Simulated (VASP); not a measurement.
# Ru (P6/mmm) in VASP: further runs

Ru is run at these levels: r2SCAN; tasks: single point.

Program: VASP 6.6.1. These are calculated values, not measurements. Logs are shortened: lines on timing, memory, paths and dates and some standing lists are left out, and cuts for length are marked.

## (1) The cell of the first run

The structure is hexagonal, space group P6/mmm (No. 191). Conventional cell: a = 4.238 Å, b = 4.238 Å, c = 2.667 Å, α = 90.00°, β = 90.00°, γ = 120.00°. Ru (site symmetry 6/mmm) has 14 Ru at 2.67 to 2.79 Å within 3.5 Å. Ru (site symmetry -6m2) has 11 Ru at 2.45 to 2.79 Å within 3.2 Å.

This isn't the form of Ru at room conditions, which is hcp.

## (2) Single point, r2SCAN

File POSCAR:

```
Ru
1.0
    2.1188628116     -3.6699780440      0.0000000000
   -4.2377256232      0.0000000000      0.0000000000
    0.0000000000      0.0000000000     -5.3332901856
Ru
6
Direct
    1.0000000000      0.0000000000      0.5000000000
    1.0000000000      0.0000000000      0.0000000000
    0.3333333333      0.6666666667      0.2500000000
    0.3333333333      0.6666666667      0.7500000000
    0.6666666667      0.3333333333      0.2500000000
    0.6666666667      0.3333333333      0.7500000000
```

File INCAR.step1:

```
SYSTEM = Ru
ALGO = Normal
EDIFF = 1E-4
ENCUT = 520
GGA = PE
ISMEAR = 0
LASPH = .True.
LCHARG = .False.
LREAL = .False.
LWAVE = .True.
NBANDS = 51
NELM = 100
PREC = Accurate
SIGMA = 0.1
```

File INCAR.step2:

```
SYSTEM = Ru
ALGO = Normal
EDIFF = 1E-7
ENCUT = 520
ISIF = 2
ISMEAR = 0
ISTART = 1
LASPH = .True.
LCHARG = .False.
LMIXTAU = .True.
LREAL = .False.
LWAVE = .False.
METAGGA = R2SCAN
NBANDS = 51
NELM = 100
PREC = Accurate
SIGMA = 0.1
```

File KPOINTS:

```
k-points
0
Gamma
  12 12 8
  0 0 0
```

Potentials or basis: VASP PAW PBE potentials, release 64 (Ru_pv).

Started as:

```console
> cat potpaw_PBE.64/Ru_pv/POTCAR > POTCAR
> cp INCAR.step1 INCAR
> mpirun -np 1 vasp_std > vasp.out
> cp INCAR.step2 INCAR
> mpirun -np 1 vasp_std > vasp.out
```

OUTCAR:

```text
SYSTEM = Ru
   EDIFF = 1E-7
   ENCUT = 520
   ISIF = 2
   ISMEAR = 0
   ISTART = 1
   LASPH = .True.
   LREAL = .False.
   METAGGA = R2SCAN
   NELM = 100
   PREC = Accurate

 ion  position               nearest neighbor table
   1  0.000  0.000  0.500-   2 2.67   2 2.67   4 2.79   5 2.79   6 2.79   3 2.79   3 2.79   4 2.79
                             5 2.79   6 2.79   5 2.79   6 2.79   3 2.79   4 2.79
   2  0.000  0.000  0.000-   1 2.67   1 2.67   4 2.79   5 2.79   6 2.79   3 2.79   3 2.79   4 2.79
                             5 2.79   6 2.79   5 2.79   6 2.79   3 2.79   4 2.79
   3  0.333  0.667  0.250-   5 2.45   5 2.45   5 2.45   4 2.67   4 2.67   1 2.79   2 2.79   2 2.79
                             1 2.79   2 2.79   1 2.79
   4  0.333  0.667  0.750-   6 2.45   6 2.45   6 2.45   3 2.67   3 2.67   1 2.79   2 2.79   2 2.79
                             1 2.79   2 2.79   1 2.79
   5  0.667  0.333  0.250-   3 2.45   3 2.45   3 2.45   6 2.67   6 2.67   1 2.79   2 2.79   1 2.79
                             2 2.79   1 2.79   2 2.79
   6  0.667  0.333  0.750-   4 2.45   4 2.45   4 2.45   5 2.67   5 2.67   1 2.79   2 2.79   1 2.79
                             2 2.79   1 2.79   2 2.79

  LATTYP: Found a hexagonal cell.
 ALAT       =     4.2377256232
 C/A-ratio  =     1.2585265446

  Lattice vectors:

 A1 = (   2.1188628116,  -3.6699780440,   0.0000000000)
 A2 = (  -4.2377256232,   0.0000000000,   0.0000000000)
 A3 = (   0.0000000000,   0.0000000000,  -5.3332901856)

Analysis of symmetry for initial positions (statically):
=====================================================================
 Subroutine PRICEL returns following result:

  LATTYP: Found a hexagonal cell.
 ALAT       =     4.2377256232
 C/A-ratio  =     0.6292632723

  Lattice vectors:

 A1 = (   2.1188628116,  -3.6699780440,   0.0000000000)
 A2 = (  -4.2377256232,   0.0000000000,   0.0000000000)
 A3 = (   0.0000000000,   0.0000000000,  -2.6666450928)

   2 primitive cells build up your supercell.

 Routine SETGRP: Setting up the symmetry group for a
 hexagonal supercell.

 Subroutine GETGRP returns: Found 24 space group operations
 (whereof 24 operations were pure point group operations)
 out of a pool of 24 trial point group operations.

The static configuration has the point symmetry D_6h.

Analysis of symmetry for dynamics (positions and initial velocities):
=====================================================================
 Subroutine PRICEL returns following result:

  LATTYP: Found a hexagonal cell.
 ALAT       =     4.2377256232
 C/A-ratio  =     0.6292632723

  Lattice vectors:

 A1 = (   2.1188628116,  -3.6699780440,   0.0000000000)
 A2 = (  -4.2377256232,   0.0000000000,   0.0000000000)
 A3 = (   0.0000000000,   0.0000000000,  -2.6666450928)

   2 primitive cells build up your supercell.

 Routine SETGRP: Setting up the symmetry group for a
 hexagonal supercell.

 Subroutine GETGRP returns: Found 24 space group operations
 (whereof 24 operations were pure point group operations)
 out of a pool of 24 trial point group operations.

The dynamic configuration has the point symmetry D_6h.

 Subroutine INISYM returns: Found 24 space group operations
 (whereof 24 operations are pure point group operations),
 and found     2 'primitive' translations

----------------------------------------------------------------------------------------

                                     Primitive cell

  volume of cell :      41.4726

  direct lattice vectors                    reciprocal lattice vectors
     2.118862812 -3.669978044  0.000000000     0.000000000 -0.272481194  0.000000000
    -4.237725623  0.000000000  0.000000000    -0.235975636 -0.136240597  0.000000000
     0.000000000  0.000000000 -2.666645093     0.000000000  0.000000000 -0.375003034

  length of vectors
     4.237725623  4.237725623  2.666645093     0.272481194  0.272481194  0.375003034

  position of ions in fractional coordinates (direct lattice)
     0.000000000  0.000000000  0.000000000
     0.333333333  0.666666667  0.500000000
     0.666666667  0.333333333  0.500000000

  ion indices of the primitive-cell ions
   primitive index   ion index
                 1           1
                 2           3
                 3           5

----------------------------------------------------------------------------------------

 KPOINTS: k-points

Automatic generation of k-mesh.
 Grid dimensions read from file:
 generate k-points for:   12   12    8

 Generating k-lattice:

  Cartesian coordinates                     Fractional coordinates (reciprocal lattice)
     0.000000000 -0.022706766  0.000000000     0.083333333  0.000000000  0.000000000
    -0.019664636 -0.011353383  0.000000000     0.000000000  0.083333333  0.000000000
     0.000000000  0.000000000 -0.023437690     0.000000000  0.000000000  0.125000000

  Length of vectors
     0.022706766  0.022706766  0.023437690

  Shift w.r.t. Gamma in fractional coordinates (k-lattice)
     0.000000000  0.000000000  0.000000000

 Subroutine IBZKPT returns following result:
 ===========================================

 Found     95 irreducible k-points:

 Following reciprocal coordinates:
            Coordinates               Weight
  0.000000  0.000000  0.000000      1.000000
  0.083333  0.000000  0.000000      6.000000
  0.166667  0.000000  0.000000      6.000000
  0.250000  0.000000  0.000000      6.000000
  0.333333  0.000000  0.000000      6.000000
  0.416667  0.000000  0.000000      6.000000
[... 16 lines left out ...]
  0.250000  0.000000  0.125000     12.000000
  0.333333  0.000000  0.125000     12.000000
 [... further k-points ...]
   k-points           NKPTS =     95   k-points in BZ     NKDIM =     95   number of bands    NBANDS=     51
   number of dos      NEDOS =    301   number of ions     NIONS =      6
   total plane-waves  NPLWV =  40960
   dimension x,y,z NGX =    32 NGY =   32 NGZ =   40
   dimension x,y,z NGXF=    64 NGYF=   64 NGZF=   80
   ions per type =               6
   NGX,Y,Z   is equivalent  to a cutoff of  12.55, 12.55, 12.47 a.u.
   NGXF,Y,Z  is equivalent  to a cutoff of  25.11, 25.11, 24.94 a.u.
 SYSTEM =  Ru
   PREC   = accura    normal or accurate (medium, high low for compatibility)
   ISTART =      1    job   : 0-new  1-cont  2-samecut
   ICHARG =      0    charge: 1-file 2-atom 10-const
   ISPIN  =      1    spin polarized calculation?
   LNONCOLLINEAR =      F non collinear calculations
   LSORBIT =      F    spin-orbit coupling
   LASPH  =      T    aspherical Exc in radial PAW
   ENCUT  =  520.0 eV  38.22 Ry    6.18 a.u.   7.88  7.88  9.92*2*pi/ulx,y,z
   NELM   =    100;   NELMIN=  2; NELMDL=  0     # of ELM steps
   EDIFF  = 0.1E-06   stopping-criterion for ELM
   LREAL  =      F    real-space projection
   EDIFFG = 0.1E-05   stopping-criterion for IOM
   NSW    =      0    number of steps for IOM
   IBRION =     -1    ionic relax: 0-MD 1-quasi-New 2-CG
   NFREE  =      0    steps in history (QN), initial steepest desc. (CG)
   ISIF   =      2    stress and relaxation
   ISYM   =      2    0-nonsym 1-usesym 2-fastsym
   POTIM  = 0.5000    time-step for ionic-motion
   TEBEG  =    0.0;   TEEND  =   0.0 temperature during run
   PSTRESS=    0.0 pullay stress
   NELECT =      84.0000    total number of electrons
   NUPDOWN=      -1.0000    fix difference up-down
   EMIN   =  10.00;   EMAX   =-10.00  energy-range for DOS
   EFERMI =   0.00;   METHOD = LEGACY
   ISMEAR =     0;   SIGMA  =   0.10  broadening in eV -4-tet -1-fermi 0-gaus
   EFERMI_NEDOS =   21; number of points for ismear=-14 and -15
   IALGO  =     38    algorithm
   IMIX   =      4    mixing-type and parameters
     AMIX     =   0.40;   BMIX     =  1.00
     AMIX_MAG =   1.60;   BMIX_MAG =  1.00
  volume/ion in A,a.u.               =      13.82        93.29
  Fermi-wavevector in a.u.,A,eV,Ry     =   1.644009  3.106726 36.773341  2.702764
  Thomas-Fermi vector in A             =   2.734047
   LORBIT       =      0    0 simple, 1 ext, 2 COOP (PROOUT), +10 PAW based schemes
   METAGGA = R2SCAN    functional components
   LHFCALC =     F    Hartree Fock is set to
   AEXX    =    0.0000 exact exchange contribution
   IVDW    =     0    specifies the selected vdW correction
   LEPSILON=     F    determine dielectric tensor
   LRPA    =     F    only Hartree local field effects (RPA)
 non-spin polarized calculation
 Gauss-broadening in eV      SIGMA  =   0.10
  energy-cutoff  :      520.00
  volume of cell :       82.95
 maximum number of plane-waves:      2256
 NGX is ok and might be reduce to    32
   NGX = 15   NGY = 15   NGZ = 19

 number of electron      84.0000002 magnetization

 Free energy of the ion-electron system (eV)
  ---------------------------------------------------
  ext. energy  EPLUGINS =         0.00000000
  ---------------------------------------------------
  free energy    TOTEN  =      -150.98138853 eV

  energy without entropy =     -150.94498771  energy(sigma->0) =     -150.96318812

 E-fermi :  12.6009     XC(G=0): -15.2521

 val. band max:       12.5956622520   @ k =   0.2500   0.0000   0.1250
 cond. band min:      12.6015186200   @ k =   0.4167   0.1667   0.1250
 fundamental gap:      0.0058563680
 Fermi energy:        12.6009304514

 k-point     1 :       0.0000    0.0000    0.0000
  band No.  band energies     occupation
      1     -32.4795      2.00000
      2     -32.4795      2.00000
      3     -32.4001      2.00000
      4     -32.4001      2.00000
      5     -32.3142      2.00000
      6     -32.1225      2.00000
[... 43 lines left out ...]
     50      16.2128      0.00000
     51      16.8960      0.00000

 k-point     2 :       0.0833    0.0000    0.0000
  band No.  band energies     occupation
      1     -32.5000      2.00000
      2     -32.4831      2.00000
      3     -32.4056      2.00000
      4     -32.3899      2.00000
      5     -32.3189      2.00000
      6     -32.1297      2.00000
[... 43 lines left out ...]
     50      16.1523      0.00000
     51      16.9942      0.00000

 k-point     3 :       0.1667    0.0000    0.0000
  band No.  band energies     occupation
      1     -32.5479      2.00000
      2     -32.4815      2.00000
      3     -32.4204      2.00000
      4     -32.3699      2.00000
      5     -32.3299      2.00000
      6     -32.1371      2.00000
[... 43 lines left out ...]
     50      16.0071      0.00000
     51      17.1610      0.00000
[... 1027 lines left out ...]
 k-point    23 :       0.2500    0.0000    0.1250
  band No.  band energies     occupation
      1     -32.5957      2.00000
      2     -32.4514      2.00000
      3     -32.4463      2.00000
      4     -32.3721      2.00000
      5     -32.3118      2.00000
      6     -32.0941      2.00000
[... 43 lines left out ...]
     50      15.0853      0.00000
     51      17.5635      0.00000

 k-point    24 :       0.3333    0.0000    0.1250
  band No.  band energies     occupation
      1     -32.6404      2.00000
      2     -32.4662      2.00000
      3     -32.3940      2.00000
      4     -32.3862      2.00000
      5     -32.3200      2.00000
      6     -32.0862      2.00000
[... 43 lines left out ...]
     50      15.2026      0.00000
     51      16.0780      0.00000

 [... further k-points ...]

------------------------ aborting loop because EDIFF is reached ----------------------------------------

  FORCE on cell =-STRESS in cart. coord.  units (eV):
  Direction    XX          YY          ZZ          XY          YZ          ZX
  --------------------------------------------------------------------------------------
  -------------------------------------------------------------------------------------
  Total        0.7842941      0.7842941      0.6392349      0.0000000      0.0000000      0.0000000
  in kB       15.1494906     15.1494906     12.3475143      0.0000000      0.0000000      0.0000000
  external PRESSURE =      14.2154985 kB  Pullay stress =       0.0000000 kB

 VOLUME and BASIS-vectors are now :
 -----------------------------------------------------------------------------
  energy-cutoff  :      520.00
  volume of cell :       82.95
      direct lattice vectors                 reciprocal lattice vectors
     2.118862812 -3.669978044  0.000000000     0.000000000 -0.272481194  0.000000000
    -4.237725623  0.000000000  0.000000000    -0.235975636 -0.136240597  0.000000000
     0.000000000  0.000000000 -5.333290186     0.000000000  0.000000000 -0.187501517

 POSITION                                       TOTAL-FORCE (eV/Angst)
 -----------------------------------------------------------------------------------
      0.00000      0.00000     -2.66665        -0.000000     -0.000000     -0.000000
      0.00000      0.00000      0.00000        -0.000000     -0.000000     -0.000000
     -2.11886     -1.22333     -1.33332        -0.000000      0.000000     -0.000000
     -2.11886     -1.22333     -3.99997        -0.000000      0.000000      0.000000
      0.00000     -2.44665     -1.33332         0.000000     -0.000000      0.000000
      0.00000     -2.44665     -3.99997         0.000000     -0.000000      0.000000
 -----------------------------------------------------------------------------------
    total drift:                               -0.000000     -0.000000     -0.000000

  FREE ENERGIE OF THE ION-ELECTRON SYSTEM (eV)
  ---------------------------------------------------
  free  energy   TOTEN  =      -150.9813885323 eV

  energy  without entropy=     -150.9449877051  energy(sigma->0) =     -150.96318812
```

It took 22 min on 1 thread of Intel Xeon 8259CL, shared host; peak memory 0.39 GiB.

Results:

* Free energy: -150.9814 eV
* Pressure: 1.4 GPa
* Band gap on the k mesh: zero (bands 42 and 43 overlap by 0.93 eV)

Caveat: the PAW data sets were made with another functional, which shifts forces and pressure a little.

(Continued in part 2 of 2.)
